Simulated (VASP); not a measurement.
The system is CdF2.

```xyz
3
Lattice="0.0000 2.7005 2.7005 2.7005 0.0000 2.7005 2.7005 2.7005 0.0000" Properties=species:S:1:pos:R:3 pbc="T T T"
Cd    0.0000    0.0000    0.0000
F     1.3503    1.3503    1.3503
F     4.0508    4.0508    4.0508
```

- Program: VASP 6.6.1
- Task: relaxation of cell and atoms
- Functional: LDA
- Potentials or basis: VASP PAW LDA potentials, release 64 (Cd, F)
- Cutoff: 600 eV
- k mesh: 8 × 8 × 8
- Occupations: gaussian, width 0.02 eV
- Spin: no spin polarisation

At the start: pressure -5.7 GPa; volume 13.13 Å³/atom.

Where does the relaxation end?

Over 3 steps the energy falls by 12.0 meV/atom and the volume is 12.48 Å³/atom (-4.9 %); space group Fm-3m (No. 225, to 0.1 Å) before and after.

Step by step:
```tsv
step	energy change (eV)	largest force (eV/Å)	pressure (GPa)	volume (Å³)
1	0.0000	0.0000	-5.66	39.39
2	-0.0312	0.0000	2.35	36.80
3	-0.0359	0.0000	0.01	37.45
```

Final structure:
```cif
data_structure
_symmetry_space_group_name_H-M 'P 1'
_symmetry_Int_Tables_number 1
_cell_length_a 3.7555
_cell_length_b 3.7555
_cell_length_c 3.7555
_cell_angle_alpha 60.000
_cell_angle_beta 60.000
_cell_angle_gamma 60.000
_cell_volume 37.45
loop_
_atom_site_label
_atom_site_type_symbol
_atom_site_fract_x
_atom_site_fract_y
_atom_site_fract_z
_atom_site_occupancy
Cd1 Cd 0.00000 0.00000 0.00000 1
F1 F 0.25000 0.25000 0.25000 1
F2 F 0.75000 0.75000 0.75000 1
```

The LDA cell relaxation behind this (3 atoms in its input) took 30 s of wall time on one MPI rank of Intel Xeon 8481C. Launch command: `mpirun -np 1 vasp_std > vasp.out`. The host was shared, so the time is rough.
